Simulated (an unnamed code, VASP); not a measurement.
One calculation of SiAs5, two programs

Contents of INCAR:

```
SYSTEM = SiAs5
  ALGO = Normal
  EDIFF = 1E-7
  EDIFFG = -0.04
  ENCUT = 600
  GGA = PE
  IBRION = 2
  ISIF = 3
  ISMEAR = 0
  LASPH = .TRUE.
  LCHARG = .FALSE.
  LREAL = .FALSE.
  LWAVE = .FALSE.
  NELM = 80
  NSW = 90
  PREC = Accurate
  SIGMA = 0.1
```

KPOINTS

```
k-points
0
G
  6 6 4
  0 0 0
```

POSCAR

```
SiAs5
1.0
    5.0773544717      0.0000000000      0.0000000000
   -2.5386772358      4.3971179565      0.0000000000
    0.0000000000      0.0000000000      5.2511315943
Si As
1 5
Direct
    0.0000000000      0.0000000000      0.5000000000
    0.7116919189      0.0000000000      0.0000000000
    0.0000000000      0.7116919189      0.0000000000
    0.2883080811      0.2883080811      0.0000000000
    0.3333333333      0.6666666667      0.5000000000
    0.6666666667      0.3333333333      0.5000000000
```

Input for the unnamed code:

```yaml
crystal:
  lattice:
    - [5.0773544717, 0.0, 0.0]
    - [-2.5386772358, 4.3971179565, 0.0]
    - [0.0, 0.0, 5.2511315943]
  atoms:
    - { symbol: Si, position: [0.0, 0.0, 0.5] }
    - { symbol: As, position: [0.7116919189, 0.0, 0.0] }
    - { symbol: As, position: [0.0, 0.7116919189, 0.0] }
    - { symbol: As, position: [0.2883080811, 0.2883080811, 0.0] }
    - { symbol: As, position: [0.3333333333, 0.6666666667, 0.5] }
    - { symbol: As, position: [0.6666666667, 0.3333333333, 0.5] }
basis:
  ecutwfc: 420
kpoints:
  mp_grid: { grid: [6, 6, 4] }
hamiltonian:
  xc: pbe
scf:
  occupations: { method: gaussian, width: 0.1 }
  lower_state_search: "off"
output:
  forces: true
  stress: true
  eigenvalues: true
relax:
  adjacent_minimum: "off"
  f_tol: 0.04
  max_steps: 70
  cell: { stress_tol: 0.4 }
```

Change from the starting cell: species swapped into the Hf5Sc type (P-62m, No. 189).

Alike in both runs: task relaxation of cell and atoms; functional PBE; k mesh 6 × 6 × 4; occupations gaussian, width 0.1 eV; no spin polarisation.

|  | VASP | unnamed code |
| --- | --- | --- |
| version | VASP 6.6.1 | unnamed code |
| potentials or method | VASP PAW PBE potentials, release 64 (Si, As) | scalar-relativistic, plane waves, PAW |
| plane-wave cutoff (eV) | 600 | 420 |
| valence electrons in the cell | 29 | 79 |

```tsv
	VASP	unnamed code	unnamed code less VASP
gap on the k mesh at the Fermi level, each at its own relaxed structure (eV)	none	none	-
relaxed volume (Å³/atom)	19.23	19.12	-0.108
relaxed length of the cell vector where the two differ most in proportion (Å)	5.134	5.116	-0.0171
```

A gap of «none» marks a metal or a gap that the smearing closes. VASP's potentials hold 29 valence electrons a cell and the unnamed code's 79, so a difference there can come from the potentials and not from the codes.

Noted on VASP's run: too few bands were computed for a metal, which touches its energy and stress.

Time and hardware:

- unnamed code: 44 s of wall time on 1 thread of an Arm Neoverse V2, started by `dft run input.yaml --threads 1 --pin off --max-ram 2560MiB --backend cpu --events-out ev --progress --plain --runs-dir out`.

Each time is that of a single run on a host shared with other jobs, which can slow it. The unnamed code's time covers its whole relaxation, of 5 steps. The unnamed code was a development build. These times show the scale of the cost.
